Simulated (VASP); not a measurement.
Runs of VASP 6.6.1 on W. The structure is that of space group Pbcm (No. 57), or close to it. The cells are those of the table. 

| cell | gap on the mesh (eV) | pressure (GPa) | largest force (eV/Å) |
| --- | --- | --- | --- |
| a = 2.819, b = 4.880, c = 4.940 Å, 4 atoms | none | -12.5 | 0.07 |
| a = 2.847, b = 4.928, c = 4.988 Å, 4 atoms | none | (b) | 0.07 |
| a = 2.791, b = 4.831, c = 4.891 Å, 4 atoms | none | -4.7 | 0.18 |
| a = 2.762, b = 4.781, c = 4.840 Å, 4 atoms | none | (a) | 0.31 |
| a = 2.874, b = 4.975, c = 5.036 Å, 4 atoms | none | -24.8 | 0.17 |

Alike in all rows: task single point; level PBEsol; potentials or basis VASP PAW PBE potentials, release 64 (W_sv); no spin polarisation; k mesh 8 × 5 × 5; cutoff (eV) 520; smearing fermi-dirac 0.15 eV.

Problem. Fill in the values left out.

Solution. (a) 4.5; (b) -19.2.

Caveats: the PAW data sets were made with another functional, which shifts forces and pressure a little; spin-orbit coupling is left out, which moves the levels of the heavy elements; the cell stands under tension (at least some runs); the cell stands under pressure (at least some runs).

A k mesh can miss the band edges, and the runs leave out spin-orbit coupling on W.

A gap of «none» marks levels without a gap at the run's occupations.

Cost: 5 timed runs behind this (PBEsol single point; inputs of 4 atoms) took 32 to 44 s of wall time each (median 34 s), on one MPI rank of Intel Xeon 6975P-C (Granite Rapids). Launch command: `mpirun -np 1 vasp_std > vasp.out`. The hosts were shared with other jobs.
